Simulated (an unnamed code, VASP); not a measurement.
Two plane-wave programs on Ni2SbTe

INCAR

```
PREC = Accurate
ENCUT = 520
EDIFF = 1E-6
ISMEAR = -1
SIGMA = 0.05
LREAL = F
LASPH = T
NELM = 150
ALGO = Normal
ISIF = 2
LWAVE = F
LCHARG = F
ISPIN = 2
MAGMOM = 0 0 1 1
LORBIT = 11
NUPDOWN = 2.0
LMAXMIX = 4
GGA = PE
NBANDS = 28
```

Contents of KPOINTS:

```
Automatic mesh
0
Gamma
  7 7 5
```

POSCAR

```
Ni2SbTe
1.0
    3.9656228857      0.0000000000      0.0000000000
   -1.9828114428      3.4343301608      0.0000000000
    0.0000000000      0.0000000000      5.2034824400
Te Sb Ni
1 1 2
Direct
    0.3333333333      0.6666666667      0.0000000000
    0.6666666667      0.3333333333      0.5000000000
    0.0000000000      0.0000000000      0.2531824000
    0.0000000000      0.0000000000      0.7468176000
```

input.yaml

```yaml
crystal:
  lattice:
    - [3.9656228857, 0.0, 0.0]
    - [-1.9828114428, 3.4343301608, 0.0]
    - [0.0, 0.0, 5.20348244]
  atoms:
    - { symbol: Te, position: [0.3333333333, 0.6666666667, 0.0] }
    - { symbol: Sb, position: [0.6666666667, 0.3333333333, 0.5] }
    - { symbol: Ni, position: [0.0, 0.0, 0.2531824], spin: 1.0 }
    - { symbol: Ni, position: [0.0, 0.0, 0.7468176], spin: 1.0 }
hamiltonian:
  xc: pbe
  pseudopotentials: { kind: paw }
magnetization:
  spin_polarized: true
  initial_magnetization: 2.0
  spin_locking: { lock_magnetization: hard }
kpoints:
  mp_grid: { grid: [7, 7, 5] }
scf:
  occupations: { method: fermi_dirac, width: 0.05 }
  lower_state_search: "off"
output:
  forces: true
  stress: true
  eigenvalues: true
```

Alike in both runs: task single point; functional PBE; k mesh 7 × 7 × 5; occupations fermi-dirac, width 0.05 eV; collinear spin; fixed moment 2 μB.

|  | VASP | unnamed code |
| --- | --- | --- |
| version | VASP 6.6.1 | unnamed code |
| potentials or method | VASP PAW PBE potentials, release 64 (Te, Sb, Ni) | unnamed-code PAW |
| plane-wave cutoff (eV) | 520 | 420 |
| valence electrons in the cell | 31 | 67 |

```tsv
	VASP	unnamed code	unnamed code less VASP
pressure (GPa)	5.3	5.4	+0.09
traceless stress, the component that is largest in VASP (GPa)	-1.34	-1.39	-0.058
rms of the force components (eV/Å)	0.026	0.027	+0.0003
net moment per atom (μB)	0.50	0.50	0.000
size of the moment on the site where the two differ most (μB)	0.21	0.18	-0.030
```

Site moments also hang on the region over which each program counts them. Atom by atom the forces differ by 0.000 eV/Å (rms over components). The functional is the same, so the differences come from potentials, cutoffs and numerics. VASP's potentials hold 31 valence electrons a cell and the unnamed code's 67, so a difference there can come from the potentials and not from the codes.

Spin-orbit coupling is off throughout.

Time and hardware:

- unnamed code: 9.6 s of wall time on 2 threads of an Arm Neoverse V2, started by `dft run input.yaml --threads 2 --pin off --max-ram 5632MiB --backend cpu --events-out ev --progress --plain --runs-dir out`.

Each run was timed once on a shared host, so it is rough. A time includes anything else that the run computed. The unnamed code was a development build.
